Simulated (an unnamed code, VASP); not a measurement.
**Two plane-wave programs on TiAl3**

Contents of INCAR:

```
  ALGO = Fast
  EDIFF = 1E-6
  ENCUT = 520
  GGA = PS
  ISIF = 2
  ISMEAR = 0
  LASPH = T
  LCHARG = F
  LREAL = F
  LWAVE = F
  NBANDS = 31
  NELM = 80
  PREC = Accurate
  SIGMA = 0.15
```

KPOINTS

```
k-points
0
Gamma
  10 8 8
```

File POSCAR:

```
TiAl3
1.0
   -3.9479576782      0.0000000000      0.0000000000
    0.0000000000      3.9479576782      3.9479576782
    0.0000000000      3.9479576782     -3.9479576782
Ti Al
2 6
Direct
    0.0000000000     -0.0033941600     -0.0033941600
    0.0000000000      0.5033941600      0.5033941600
    0.5000000000      0.7360940759      0.7639059241
    0.5000000000      0.2639059241      0.2360940759
    0.5000000000      0.7360940759      0.2360940759
    0.5000000000      0.2639059241      0.7639059241
    1.0000000000      0.4977004941      0.0022995059
    1.0000000000      0.0022995059      0.4977004941
```

Input for the unnamed code:

```yaml
crystal:
  lattice:
    - [-3.9479576782, 0.0, 0.0]
    - [0.0, 3.9479576782, 3.9479576782]
    - [0.0, 3.9479576782, -3.9479576782]
  atoms:
    - { symbol: Ti, position: [0.0, -0.00339416, -0.00339416] }
    - { symbol: Ti, position: [0.0, 0.50339416, 0.50339416] }
    - { symbol: Al, position: [0.5, 0.7360940759, 0.7639059241] }
    - { symbol: Al, position: [0.5, 0.2639059241, 0.2360940759] }
    - { symbol: Al, position: [0.5, 0.7360940759, 0.2360940759] }
    - { symbol: Al, position: [0.5, 0.2639059241, 0.7639059241] }
    - { symbol: Al, position: [1.0, 0.4977004941, 0.0022995059] }
    - { symbol: Al, position: [1.0, 0.0022995059, 0.4977004941] }
basis:
  ecutwfc: 520.0
kpoints:
  mp_grid: { grid: [10, 8, 8] }
hamiltonian:
  xc: pbesol
  pseudopotentials: { kind: paw, paw: { folder: soft_1 } }
scf:
  occupations: { method: gaussian, width: 0.15 }
output:
  forces: true
  stress: true
  eigenvalues: true
  write_density: true
  write_potential: true
  elf: true
  volumetric_format: npy
```

Change from the starting cell: mode 4 frozen in at -0.027 Å and mode 18 at -0.110 Å (largest displacements).

Alike in both runs: task single point; functional PBEsol; k mesh 10 × 8 × 8; occupations gaussian, width 0.15 eV; no spin polarisation.

```csv
,VASP,unnamed code
version,VASP 6.6.1,unnamed code
potentials or method,"VASP PAW PBE potentials, release 64 (Ti_sv, Al)","scalar-relativistic, plane waves, PAW"
plane-wave cutoff (eV),520,520
valence electrons in the cell,42,42
```

The unnamed code gave:

| Property | Result |
| --- | --- |
| gap on the k mesh at the Fermi level (eV) | none |
| pressure (GPa) | 0.9 |
| traceless stress, the component that is largest in VASP (GPa) | -0.53 |
| rms of the force components (eV/Å) | 0.409 |

**Question.** Which values does VASP return?

**Answer.** gap on the k mesh at the Fermi level (eV): none; pressure (GPa): 1.1; traceless stress, the component that is largest in VASP (GPa): -0.53; rms of the force components (eV/Å): 0.411.

VASP's potentials were made for PBE, not for PBEsol, and the unnamed code warns of the same on its side. Atom by atom the forces differ by 0.003 eV/Å (rms over components). A gap of «none» marks a metal or a gap that the smearing closes.

How long it took:

|  | unnamed code | VASP |
| --- | --- | --- |
| wall time | 21 s | not given |
| run on | 4 threads | 1 core |
| processor | Arm Neoverse V1 | Intel Xeon 8259CL |
| launch command | `dft run input.yaml --threads 4 --pin off --max-ram 8192MiB --backend cpu --events-out ev --progress --plain --runs-dir out` | `mpirun -np 1 vasp_std > vasp.out` |

Each run was timed once on a shared host, so it is rough. A time includes anything else that the run computed. The unnamed code was a development build.
